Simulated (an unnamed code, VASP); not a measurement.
**Two plane-wave programs on Ti3H**

Contents of INCAR:

```
SYSTEM = Ti3H
PREC = Accurate
ENCUT = 520
EDIFF = 1E-7
ISMEAR = 0
SIGMA = 0.1
LREAL = .FALSE.
LASPH = .TRUE.
NELM = 100
ALGO = Normal
ISIF = 2
LWAVE = .FALSE.
LCHARG = .FALSE.
LDIPOL = .TRUE.
IDIPOL = 3
DIPOL = 0.5 0.5 0.336
GGA = PE
NBANDS = 47
```

File KPOINTS:

```
Automatic mesh
0
G
  6 6 1
  0 0 0
```

POSCAR

```
Ti3H
1.0
    4.6037402164      0.0000000000      0.0000000000
   -2.3018701082      3.9869559799      0.0000000000
    0.0000000000      0.0000000000     22.4968206792
Ti H
6 2
Direct
    0.6666666667      0.3333333333      0.1778029019
    0.3333333333      0.6666666667      0.2195747837
    0.0000000000      0.0000000000      0.2613466656
    0.6666666667      0.3333333333      0.2980472718
    0.3333333333      0.6666666667      0.3304570052
    0.0000000000      0.0000000000      0.3776898434
    0.4001898503      1.0000000000      0.5110420198
    0.5998101497      1.0000000000      0.5110420198
```

Input for the unnamed code:

```yaml
crystal:
  lattice:
    - [4.6037402164, 0.0, 0.0]
    - [-2.3018701082, 3.9869559799, 0.0]
    - [0.0, 0.0, 22.4968206792]
  atoms:
    - { symbol: Ti, position: [0.6666666667, 0.3333333333, 0.1778029019] }
    - { symbol: Ti, position: [0.3333333333, 0.6666666667, 0.2195747837] }
    - { symbol: Ti, position: [0.0, 0.0, 0.2613466656] }
    - { symbol: Ti, position: [0.6666666667, 0.3333333333, 0.2980472718] }
    - { symbol: Ti, position: [0.3333333333, 0.6666666667, 0.3304570052] }
    - { symbol: Ti, position: [0.0, 0.0, 0.3776898434] }
    - { symbol: H, position: [0.4001898503, 1.0, 0.5110420198] }
    - { symbol: H, position: [0.5998101497, 1.0, 0.5110420198] }
basis:
  ecutwfc: 420
kpoints:
  mp_grid: { grid: [6, 6, 1] }
hamiltonian:
  xc: pbe
  pseudopotentials: { kind: paw, paw: { folder: soft_1 } }
scf:
  occupations: { method: gaussian, width: 0.1 }
output:
  forces: true
  eigenvalues: true
  write_density: true
  write_potential: true
  elf: true
  volumetric_format: npy
efield:
  axis: 3
  dipole_correction: true
  ramp_width: 0.04
```

Alike in both runs: task single point; functional PBE; k mesh 6 × 6 × 1; occupations gaussian, width 0.1 eV; no spin polarisation.

```csv
,VASP,unnamed code
version,VASP 6.6.1,unnamed code
potentials or method,"VASP PAW PBE potentials, release 64 (Ti_sv, H)","scalar-relativistic, plane waves, PAW"
plane-wave cutoff (eV),520,420
valence electrons in the cell,74,74
```

```tsv
	VASP	unnamed code	unnamed code less VASP
gap on the k mesh at the Fermi level (eV)	none	none	-
rms of the force components (eV/Å)	1.021	1.021	+0.0001
```

Atom by atom the forces differ by 0.005 eV/Å (rms over components). A gap of «none» marks a metal or a gap that the smearing closes. With one functional, cell and mesh, what is left measures potentials, basis and numerics. The unnamed code's warnings: xc potential rough in thin density.

Run times:

|  | unnamed code | VASP |
| --- | --- | --- |
| wall time | 49 s | not given |
| run on | 1 thread | 1 core |
| processor | Arm Neoverse V1 | Intel Xeon 8259CL |
| launch command | `dft run input.yaml --threads 1 --pin off --max-ram 3072MiB --backend cpu --events-out ev --progress --plain --runs-dir out` | `mpirun -np 1 vasp_std > vasp.out` |

Each time is that of a single run on a shared host, so it is rough. A run may also have computed things that aren't shown. The unnamed code was a development build.
